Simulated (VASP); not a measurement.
Wanted: the native input for a VASP 6.6.1 run.

```yaml
Task: single point
Functional: r2SCAN
Potentials_or_basis: VASP PAW PBE potentials, release 64 (Co, O)
Cutoff: 520 eV
k_mesh: 6 × 6 × 6
Occupations: fermi-dirac, width 0.05 eV
Spin: no spin polarisation
Dipole_correction: no
Further_INCAR_settings: ALGO = Normal; EDIFF = 1e-06; NBANDS = 64
```

The system is Co3O4.

```
Co O
1.0
     0.00000    4.03250    4.03250
     4.03250    0.00000    4.03250
     4.03250    4.03250    0.00000
Co O
6 8
Direct
  0.62500 0.62500 0.62500
  0.12500 0.62500 0.62500
  0.62500 0.62500 0.12500
  0.62500 0.12500 0.62500
  0.00000 0.00000 0.00000
  0.25000 0.25000 0.25000
  0.38800 0.38800 0.38800
  0.41400 0.86200 0.86200
  0.38800 0.38800 0.83600
  0.86200 0.41400 0.86200
  0.83600 0.38800 0.38800
  0.86200 0.86200 0.86200
  0.38800 0.83600 0.38800
  0.86200 0.86200 0.41400
```

These files were run (other wordings do the same):

POSCAR

```
Co3O4
1.0
    0.0000000000      4.0325000000      4.0325000000
    4.0325000000      0.0000000000      4.0325000000
    4.0325000000      4.0325000000      0.0000000000
Co O
6 8
Direct
    0.6250000000      0.6250000000      0.6250000000
    0.1250000000      0.6250000000      0.6250000000
    0.6250000000      0.6250000000      0.1250000000
    0.6250000000      0.1250000000      0.6250000000
    0.0000000000      0.0000000000      0.0000000000
    0.2500000000      0.2500000000      0.2500000000
    0.3880000000      0.3880000000      0.3880000000
    0.4140000000      0.8620000000      0.8620000000
    0.3880000000      0.3880000000      0.8360000000
    0.8620000000      0.4140000000      0.8620000000
    0.8360000000      0.3880000000      0.3880000000
    0.8620000000      0.8620000000      0.8620000000
    0.3880000000      0.8360000000      0.3880000000
    0.8620000000      0.8620000000      0.4140000000
```

INCAR.step1

```
SYSTEM = Co3O4
PREC     = Accurate       ! precision mode
ENCUT    = 520            ! plane-wave cutoff, eV
ISMEAR   = -1             ! smearing method
SIGMA    = 0.05           ! smearing width, eV
LREAL    = .False.        ! projectors in reciprocal space
LASPH    = .True.         ! aspherical terms in the spheres
NELM     = 100            ! most SCF steps
NBANDS   = 64             ! bands
GGA      = PE             ! functional
ALGO     = Normal         ! electronic algorithm
EDIFF    = 1E-4           ! SCF threshold, eV
LWAVE    = .True.         ! write WAVECAR
LCHARG   = .False.        ! write CHGCAR
```

INCAR.step2

```
SYSTEM = Co3O4
PREC     = Accurate       ! precision mode
ENCUT    = 520            ! plane-wave cutoff, eV
EDIFF    = 1E-6           ! SCF threshold, eV
ISMEAR   = -1             ! smearing method
SIGMA    = 0.05           ! smearing width, eV
LREAL    = .False.        ! projectors in reciprocal space
LASPH    = .True.         ! aspherical terms in the spheres
NELM     = 100            ! most SCF steps
ALGO     = Normal         ! electronic algorithm
ISIF     = 2              ! what is computed and relaxed
LWAVE    = .False.        ! write WAVECAR
LCHARG   = .True.         ! write CHGCAR
METAGGA  = R2SCAN         ! meta-GGA
LMIXTAU  = .True.       
LELF     = .True.         ! ELF
LVHAR    = .True.       
NBANDS   = 64             ! bands
ISTART   = 1
```

KPOINTS

```
Automatic mesh
0
Gamma
  6 6 6
  0 0 0
```

Potentials or basis: VASP PAW PBE potentials, release 64 (Co, O).

The run is started by

```bash
$ cat potpaw_PBE.64/Co/POTCAR potpaw_PBE.64/O/POTCAR > POTCAR
$ cp INCAR.step1 INCAR
$ mpirun -np 1 vasp_std > vasp.out
$ cp INCAR.step2 INCAR
$ mpirun -np 1 vasp_std > vasp.out
```

It gave:

```json
{
 "Pressure": "-6.9 GPa",
 "Largest force": "0.614 eV/Å",
 "Band gap on the k mesh": "zero (bands 51 and 52 overlap by 0.08 eV)"
}
```

Caveat: the cell stands under tension; the PAW data sets were made with another functional, which shifts forces and pressure a little; the run has no spin polarisation; semilocal functionals often make such compounds metallic where correlation or magnetic order opens a gap, which also shifts bond lengths.

Run time: 7.9 min on 1 thread of Intel(R) Xeon(R) Platinum 8375C CPU @ 2.90GHz (Ice Lake), on a shared host, peak memory 0.34 GiB.
